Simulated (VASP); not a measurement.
The system is BeS.

```
CELL_PARAMETERS angstrom
0.00000 2.31730 2.31730
2.31730 0.00000 2.31730
2.31730 2.31730 0.00000
ATOMIC_POSITIONS crystal
Be 0.00000 0.00000 0.00000
S 0.50000 0.50000 0.50000
```

Base run:

| Property | Result |
| --- | --- |
| Program | VASP 6.6.1 |
| Functional | PBEsol |
| Potentials or basis | VASP PAW PBE potentials, release 64 (Be, S) |
| Cutoff | 600 eV |
| k mesh | 6 × 6 × 6 |
| Occupations | gaussian, width 0.01 eV |
| Spin | no spin polarisation |

Its results: band gap on the k mesh 0.96 eV, indirect (least direct gap 4.15 eV); pressure -2.8 GPa.

Problem. The run is repeated on the same cell with these changes: functional from PBEsol to PBE. What comes out?

Solution. Band gap on the k mesh 0.98 eV, indirect (least direct gap 4.14 eV); pressure -0.2 GPa.

PBE binds less tightly than PBEsol, so the same cell stands under more pressure.

Caveats: the PAW data sets were made with another functional, which shifts forces and pressure a little (some runs).

A k mesh can miss the band edges.

Wall-clock times with 2 atoms in the input: PBEsol single point, 12 s; PBE single point, 12 s. They ran on one MPI rank of Intel Xeon 8259CL. Launch command: `mpirun -np 1 vasp_std > vasp.out`. Each time covers all that its run computed. The hosts were shared with other jobs.
